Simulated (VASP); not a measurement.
# Be3Si in VASP: a series of runs

Runs on Be3Si. Level: PBE. Tasks: single point.

Program: VASP 6.6.1. These are calculated values, not measurements. Logs are shortened: lines on timing, memory, paths and dates and some standing lists are left out, and cuts for length are marked.

## 1. The cell of the first run

Symmetry: I4/mmm, No. 139, tetragonal system. Conventional cell: a = 3.434 Å, b = 3.434 Å, c = 6.892 Å, α = 90.00°, β = 90.00°, γ = 90.00°. Within 3.2 Å of Si (site symmetry 4/mmm) lie 12 Be at 2.43 Å. Within 3.2 Å of Be (site symmetry 4/mmm) lie 4 Si at 2.43 Å and 8 Be at 2.43 Å. Within 3.2 Å of Be (site symmetry -4m2) lie 8 Be at 2.43 Å and 4 Si at 2.43 Å.

## 2. Single point, PBE

INCAR reads:

```
ALGO = Fast
EDIFF = 1E-6
ENCUT = 520
GGA = PE
ISIF = 2
ISMEAR = -1
LASPH = T
LCHARG = T
LELF = T
LREAL = F
LVHAR = T
LWAVE = F
NBANDS = 13
NELM = 100
PREC = Accurate
SIGMA = 0.05
```

KPOINTS reads:

```
k-points
0
Gamma
  11 11 11
```

POSCAR reads:

```
Be3Si
1.0
   -1.7168614683      1.7168614683      3.4458034156
    1.7168614683     -1.7168614683      3.4458034156
    1.7168614683      1.7168614683     -3.4458034156
Si Be
1 3
Direct
    0.0000000000      0.0000000000      0.0000000000
    0.5000000000      0.5000000000      0.0000000000
    0.2500000000      0.7500000000      0.5000000000
    0.7500000000      0.2500000000      0.5000000000
```

Potentials or basis: VASP PAW PBE potentials, release 64 (Si, Be).

Launch:

```bash
> cat potpaw_PBE.64/Si/POTCAR potpaw_PBE.64/Be/POTCAR > POTCAR
> mpirun -np 1 vasp_std > vasp.out
```

OUTCAR:

```text
EDIFF = 1E-6
   ENCUT = 520
   GGA = PE
   ISIF = 2
   ISMEAR = -1
   LASPH = T
   LREAL = F
   NELM = 100
   PREC = Accurate

 ion  position               nearest neighbor table
   1  0.000  0.000  0.000-   2 2.43   2 2.43   2 2.43   2 2.43   4 2.43   3 2.43   4 2.43   3 2.43
                             4 2.43   4 2.43   3 2.43   3 2.43
   2  0.500  0.500  0.000-   1 2.43   1 2.43   1 2.43   1 2.43
   3  0.250  0.750  0.500-   1 2.43   1 2.43   1 2.43   1 2.43
   4  0.750  0.250  0.500-   1 2.43   1 2.43   1 2.43   1 2.43

  LATTYP: Found a body centered tetragonal cell.
 ALAT       =     3.4337229366
 C/A-ratio  =     2.0070363738

  Lattice vectors:

 A1 = (  -1.7168614683,   1.7168614683,   3.4458034156)
 A2 = (   1.7168614683,  -1.7168614683,   3.4458034156)
 A3 = (   1.7168614683,   1.7168614683,  -3.4458034156)

Analysis of symmetry for initial positions (statically):
=====================================================================
 Subroutine PRICEL returns:
 Original cell was already a primitive cell.

 Routine SETGRP: Setting up the symmetry group for a
 body centered tetragonal supercell.

 Subroutine GETGRP returns: Found 16 space group operations
 (whereof 16 operations were pure point group operations)
 out of a pool of 16 trial point group operations.

The static configuration has the point symmetry D_4h.

Analysis of symmetry for dynamics (positions and initial velocities):
=====================================================================
 Subroutine PRICEL returns:
 Original cell was already a primitive cell.

 Routine SETGRP: Setting up the symmetry group for a
 body centered tetragonal supercell.

 Subroutine GETGRP returns: Found 16 space group operations
 (whereof 16 operations were pure point group operations)
 out of a pool of 16 trial point group operations.

The dynamic configuration has the point symmetry D_4h.

 Subroutine INISYM returns: Found 16 space group operations
 (whereof 16 operations are pure point group operations),
 and found     1 'primitive' translations

----------------------------------------------------------------------------------------

                                     Primitive cell

  volume of cell :      40.6276

  direct lattice vectors                    reciprocal lattice vectors
    -1.716861468  1.716861468  3.445803416     0.000000000  0.291229088  0.145104041
     1.716861468 -1.716861468  3.445803416     0.291229088  0.000000000  0.145104041
     1.716861468  1.716861468 -3.445803416     0.291229088  0.291229088  0.000000000

  length of vectors
     4.215303996  4.215303996  4.215303996     0.325376036  0.325376036  0.411860126

  position of ions in fractional coordinates (direct lattice)
     0.000000000  0.000000000  0.000000000
     0.500000000  0.500000000  0.000000000
     0.250000000  0.750000000  0.500000000
     0.750000000  0.250000000  0.500000000

  ion indices of the primitive-cell ions
   primitive index   ion index
                 1           1
                 2           2
                 3           3
                 4           4

----------------------------------------------------------------------------------------

 KPOINTS: k-points

Automatic generation of k-mesh.
 Grid dimensions read from file:
 generate k-points for:   11   11   11

 Generating k-lattice:

  Cartesian coordinates                     Fractional coordinates (reciprocal lattice)
     0.000000000  0.026475372  0.013191276     0.090909091  0.000000000  0.000000000
     0.026475372  0.000000000  0.013191276     0.000000000  0.090909091  0.000000000
     0.026475372  0.026475372  0.000000000     0.000000000  0.000000000  0.090909091

  Length of vectors
     0.029579640  0.029579640  0.037441830

  Shift w.r.t. Gamma in fractional coordinates (k-lattice)
     0.000000000  0.000000000  0.000000000

 Subroutine IBZKPT returns following result:
 ===========================================

 Found    126 irreducible k-points:

 Following reciprocal coordinates:
            Coordinates               Weight
  0.000000  0.000000  0.000000      1.000000
  0.090909  0.000000 -0.000000      8.000000
  0.181818  0.000000 -0.000000      8.000000
  0.272727  0.000000 -0.000000      8.000000
  0.363636  0.000000 -0.000000      8.000000
  0.454545  0.000000  0.000000      8.000000
[... 16 lines left out ...]
 -0.272727  0.181818  0.000000     16.000000
 -0.181818  0.181818  0.000000      4.000000
 [... further k-points ...]
   k-points           NKPTS =    126   k-points in BZ     NKDIM =    126   number of bands    NBANDS=     13
   number of dos      NEDOS =    301   number of ions     NIONS =      4
   total plane-waves  NPLWV =  32768
   dimension x,y,z NGX =    32 NGY =   32 NGZ =   32
   dimension x,y,z NGXF=    64 NGYF=   64 NGZF=   64
   ions per type =               1   3
   NGX,Y,Z   is equivalent  to a cutoff of  12.62, 12.62, 12.62 a.u.
   NGXF,Y,Z  is equivalent  to a cutoff of  25.24, 25.24, 25.24 a.u.
 SYSTEM =  unknown system
   PREC   = accura    normal or accurate (medium, high low for compatibility)
   ISTART =      0    job   : 0-new  1-cont  2-samecut
   ICHARG =      2    charge: 1-file 2-atom 10-const
   ISPIN  =      1    spin polarized calculation?
   LNONCOLLINEAR =      F non collinear calculations
   LSORBIT =      F    spin-orbit coupling
   LASPH  =      T    aspherical Exc in radial PAW
   ENCUT  =  520.0 eV  38.22 Ry    6.18 a.u.   7.84  7.84  7.84*2*pi/ulx,y,z
   NELM   =    100;   NELMIN=  2; NELMDL= -5     # of ELM steps
   EDIFF  = 0.1E-05   stopping-criterion for ELM
   LREAL  =      F    real-space projection
   EDIFFG = 0.1E-04   stopping-criterion for IOM
   NSW    =      0    number of steps for IOM
   IBRION =     -1    ionic relax: 0-MD 1-quasi-New 2-CG
   NFREE  =      0    steps in history (QN), initial steepest desc. (CG)
   ISIF   =      2    stress and relaxation
   ISYM   =      2    0-nonsym 1-usesym 2-fastsym
   POTIM  = 0.5000    time-step for ionic-motion
   TEBEG  =    0.0;   TEEND  =   0.0 temperature during run
   PSTRESS=    0.0 pullay stress
   NELECT =      10.0000    total number of electrons
   NUPDOWN=      -1.0000    fix difference up-down
   EMIN   =  10.00;   EMAX   =-10.00  energy-range for DOS
   EFERMI =   0.00;   METHOD = LEGACY
   ISMEAR =    -1;   SIGMA  =   0.05  broadening in eV -4-tet -1-fermi 0-gaus
   EFERMI_NEDOS =   21; number of points for ismear=-14 and -15
   IALGO  =     68    algorithm
   IMIX   =      4    mixing-type and parameters
     AMIX     =   0.40;   BMIX     =  1.00
     AMIX_MAG =   1.60;   BMIX_MAG =  1.00
  volume/ion in A,a.u.               =      10.16        68.54
  Fermi-wavevector in a.u.,A,eV,Ry     =   1.025970  1.938801 14.321678  1.052614
  Thomas-Fermi vector in A             =   2.159838
   LORBIT       =      0    0 simple, 1 ext, 2 COOP (PROOUT), +10 PAW based schemes
   GGA     = PE    functional components
   LHFCALC =     F    Hartree Fock is set to
   AEXX    =    0.0000 exact exchange contribution
   IVDW    =     0    specifies the selected vdW correction
   LEPSILON=     F    determine dielectric tensor
   LRPA    =     F    only Hartree local field effects (RPA)
 non-spin polarized calculation
 RMM-DIIS sequential band-by-band and
  energy-cutoff  :      520.00
  volume of cell :       40.63
 maximum number of plane-waves:      1110
   NGX = 15   NGY = 15   NGZ = 15

 number of electron      10.0000000 magnetization

 Free energy of the ion-electron system (eV)
  ---------------------------------------------------
  ext. energy  EPLUGINS =         0.00000000
  ---------------------------------------------------
  free energy    TOTEN  =       -15.63854999 eV

  energy without entropy =      -15.62992412  energy(sigma->0) =      -15.63423705

 E-fermi :   7.7095     XC(G=0): -10.5975

 val. band max:        7.6858155607   @ k =  -0.1818  -0.4545   0.1818
 cond. band min:       7.7117937978   @ k =  -0.0909   0.0909   0.0000
 fundamental gap:      0.0259782371
 Fermi energy:         7.7094917939

 k-point     1 :       0.0000    0.0000    0.0000
  band No.  band energies     occupation
      1      -4.8162      2.00000
      2       4.4051      2.00000
      3       7.1411      1.99998
      4       7.1411      1.99998
      5       7.8945      0.04827
      6       7.8945      0.04827
      7       8.5218      0.00000
      8       8.9059      0.00000
      9       9.9202      0.00000
     10      12.0559      0.00000
     11      14.6006      0.00000
     12      15.1726      0.00000
     13      15.1726      0.00000

 k-point     2 :       0.0909    0.0000   -0.0000
  band No.  band energies     occupation
      1      -4.7100      2.00000
      2       4.2853      2.00000
      3       5.9518      2.00000
      4       6.9835      2.00000
      5       7.2352      1.99985
      6       8.2943      0.00002
      7       8.8307      0.00000
      8       9.7652      0.00000
      9      10.6946      0.00000
     10      12.4836      0.00000
     11      14.1367      0.00000
     12      14.8391      0.00000
     13      15.1130      0.00000

 k-point     3 :       0.1818    0.0000   -0.0000
  band No.  band energies     occupation
      1      -4.3935      2.00000
      2       3.8070      2.00000
      3       4.4245      2.00000
      4       6.2424      2.00000
      5       6.8668      2.00000
      6       9.1340      0.00000
      7       9.6009      0.00000
      8      10.5324      0.00000
      9      11.9123      0.00000
     10      12.5459      0.00000
     11      13.6813      0.00000
     12      15.0349      0.00000
     13      15.6743      0.00000

 k-point     4 :       0.2727    0.0000   -0.0000
  band No.  band energies     occupation
      1      -3.8747      2.00000
      2       2.3207      2.00000
      3       3.9963      2.00000
      4       5.3982      2.00000
      5       6.9595      2.00000
      6      10.2023      0.00000
      7      10.6625      0.00000
      8      10.7708      0.00000
      9      11.1119      0.00000
     10      13.2140      0.00000
     11      14.5032      0.00000
     12      15.5978      0.00000
     13      17.0189      0.00000

 k-point     5 :       0.3636    0.0000   -0.0000
  band No.  band energies     occupation
      1      -3.1822      2.00000
      2       0.8287      2.00000
      3       3.8760      2.00000
      4       4.7597      2.00000
      5       7.2821      1.99961
      6       9.7464      0.00000
      7      10.8128      0.00000
      8      11.6477      0.00000
      9      11.8747      0.00000
     10      14.0008      0.00000
     11      15.0245      0.00000
     12      17.0978      0.00000
     13      17.1354      0.00000
[... 257 lines left out ...]
 k-point    22 :      -0.3636    0.1818    0.0000
  band No.  band energies     occupation
      1      -3.0522      2.00000
      2       1.7153      2.00000
      3       3.6038      2.00000
      4       5.5248      2.00000
      5       5.9050      2.00000
      6       7.4430      1.99035
      7       8.3901      0.00000
      8      11.4884      0.00000
      9      14.1249      0.00000
     10      15.7052      0.00000
     11      16.0291      0.00000
     12      16.5307      0.00000
     13      17.7423      0.00000

 k-point    23 :      -0.2727    0.1818    0.0000
  band No.  band energies     occupation
      1      -3.6855      2.00000
      2       3.2082      2.00000
      3       4.1651      2.00000
      4       5.6608      2.00000
      5       5.7613      2.00000
      6       7.4843      1.97810
      7       7.9232      0.02745
      8      10.8308      0.00000
      9      13.8935      0.00000
     10      15.1854      0.00000
     11      15.8831      0.00000
     12      16.1332      0.00000
     13      17.2486      0.00000

 k-point    24 :      -0.1818    0.1818    0.0000
  band No.  band energies     occupation
      1      -4.1296      2.00000
      2       4.3963      2.00000
      3       4.7164      2.00000
      4       5.6996      2.00000
      5       5.7008      2.00000
      6       7.2891      1.99955
      7       8.4707      0.00000
      8      10.9465      0.00000
      9      13.0623      0.00000
     10      14.0391      0.00000
     11      14.4436      0.00000
     12      15.9216      0.00000
     13      16.1618      0.00000

 [... further k-points ...]
[... 5 lines left out ...]
  --------------------------------------------------------------------------------------
  -------------------------------------------------------------------------------------
  Total       -0.8009536     -0.8009536     -0.7928403      0.0000000     -0.0000000      0.0000000
  in kB      -31.5861665    -31.5861665    -31.2662133      0.0000000     -0.0000000      0.0000000
  external PRESSURE =     -31.4795155 kB  Pullay stress =       0.0000000 kB

 VOLUME and BASIS-vectors are now :
 -----------------------------------------------------------------------------
  energy-cutoff  :      520.00
  volume of cell :       40.63
      direct lattice vectors                 reciprocal lattice vectors
    -1.716861468  1.716861468  3.445803416     0.000000000  0.291229088  0.145104041
     1.716861468 -1.716861468  3.445803416     0.291229088  0.000000000  0.145104041
     1.716861468  1.716861468 -3.445803416     0.291229088  0.291229088  0.000000000

 POSITION                                       TOTAL-FORCE (eV/Angst)
 -----------------------------------------------------------------------------------
      0.00000      0.00000      0.00000         0.000000      0.000000      0.000000
      0.00000      0.00000      3.44580         0.000000      0.000000      0.000000
      1.71686      0.00000      1.72290         0.000000     -0.000000      0.000000
      0.00000      1.71686      1.72290        -0.000000      0.000000     -0.000000
 -----------------------------------------------------------------------------------
    total drift:                                0.000000     -0.000000     -0.000000

  FREE ENERGIE OF THE ION-ELECTRON SYSTEM (eV)
  ---------------------------------------------------
  free  energy   TOTEN  =       -15.6385499887 eV

  energy  without entropy=      -15.6299241188  energy(sigma->0) =      -15.63423705
```

Wall time 84 s (1 thread of AMD EPYC 7R13 (Zen 3), shared host); peak memory 0.17 GiB.

Results:

* Free energy: -15.6385 eV
* Pressure: -3.1 GPa
* Band gap on the k mesh: zero (bands 5 and 6 overlap by 5.06 eV)

Levels at points of the mesh, in eV from the Fermi level:
```
           k point  band 2  band 3  band 4  band 5  band 6  band 7  band 8  band 9
(0.00, 0.00, 0.00)   -3.30   -0.57   -0.57    0.19    0.19    0.81    1.20    2.21
```

Caveat: the cell stands under tension.

## 3. Single point, PBE

This run uses another cell than the first one, of 10.56 Å³/atom.

INCAR reads:

```
SYSTEM = Be3Si
ALGO = Normal
EDIFF = 1E-6
ENCUT = 520
GGA = PE
ISIF = 2
ISMEAR = -1
LASPH = .True.
LCHARG = .True.
LELF = .True.
LREAL = .False.
LVHAR = .True.
LWAVE = .False.
NBANDS = 13
NELM = 80
PREC = Accurate
SIGMA = 0.05
```

KPOINTS reads:

```
k-points
0
Gamma
  11 11 11
  0 0 0
```

POSCAR reads:

```
Be3Si
1.0
   -1.7390169631      1.7390169631      3.4902702997
    1.7390169631     -1.7390169631      3.4902702997
    1.7390169631      1.7390169631     -3.4902702997
Si Be
1 3
Direct
    0.0000000000      0.0000000000      0.0000000000
    0.5000000000      0.5000000000      0.0000000000
    0.2500000000      0.7500000000      0.5000000000
    0.7500000000      0.2500000000      0.5000000000
```

Potentials or basis: VASP PAW PBE potentials, release 64 (Si, Be).

Launch:

```bash
> cat potpaw_PBE.64/Si/POTCAR potpaw_PBE.64/Be/POTCAR > POTCAR
> mpirun -np 1 vasp_std > vasp.out
```

Run time: 32 s. Hardware: 1 thread of Intel Xeon 8481C, shared host; peak memory 0.21 GiB.

Results (log left out):

- Free energy: -15.5879 eV
- Pressure: -6.9 GPa
- Band gap on the k mesh: zero (bands 5 and 6 overlap by 4.96 eV)

Stress tensor (GPa, compression positive):
```
-6.99  0.00  0.00
 0.00 -6.99  0.00
 0.00  0.00 -6.83
```

Levels at points of the mesh, in eV from the Fermi level:
```csv
k point,band 3,band 4,band 5,band 6,band 7,band 8
"(0.00, 0.00, 0.00)",-0.56,-0.56,0.23,0.23,0.71,1.26
```

Caveat: the cell stands under tension.

(Part 1 of 2 ends here.)

The gap in the log of VASP goes by the Fermi energy; the results here count the filled bands.